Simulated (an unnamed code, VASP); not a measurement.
One calculation of Os, two programs

```
Os
1.0
     2.73410    0.00000    0.00000
    -1.36705    2.36780    0.00000
     0.00000    0.00000    4.27650
Os
2
Cartesian
  0.0000 1.5785 1.0691
  1.3670 0.7893 3.2074
```

Change from the starting cell: zz strain of -1 %.

Alike in both runs: task electric field gradients; functional PBEsol; k mesh 15 × 15 × 9; occupations fermi-dirac, width 0.05 eV; no spin polarisation.

|  | VASP | unnamed code |
| --- | --- | --- |
| version | VASP 6.6.1 | unnamed code |
| potentials or method | VASP PAW PBE potentials, release 64 (Os), cutoff 520 eV | all-electron PAW with datasets made for the crystal, scalar-relativistic |

```csv
,VASP,unnamed code,unnamed code less VASP
pressure (GPa),2.3,1.7,-0.55
"traceless stress, the component that is largest in VASP (GPa)",4.73,4.79,+0.053
size of Vzz on the site where it differs most (V/Å²),103.2,77.8,-25.43
```

VASP's potentials were made for PBE, not for PBEsol. The unnamed code ran all-electron here, and VASP with PAW potentials.

Spin-orbit coupling is off throughout.

Time and hardware:

|  | VASP | unnamed code |
| --- | --- | --- |
| wall time | not given | 15 s |
| run on | 1 core | 1 thread |
| processor | AMD EPYC (Zen 3) | Intel Xeon Platinum 8488C (Sapphire Rapids) |
| launch command | `mpirun -np 1 vasp_std > vasp.out` | `dft run input.yaml --threads 1 --pin off --max-ram 3072MiB --backend cpu --events-out ev --progress --plain --runs-dir out` |

Each time is that of a single run on a shared host, so it is rough. A run may also have computed things that aren't shown. The unnamed code was a development build. These times show the scale of the cost.
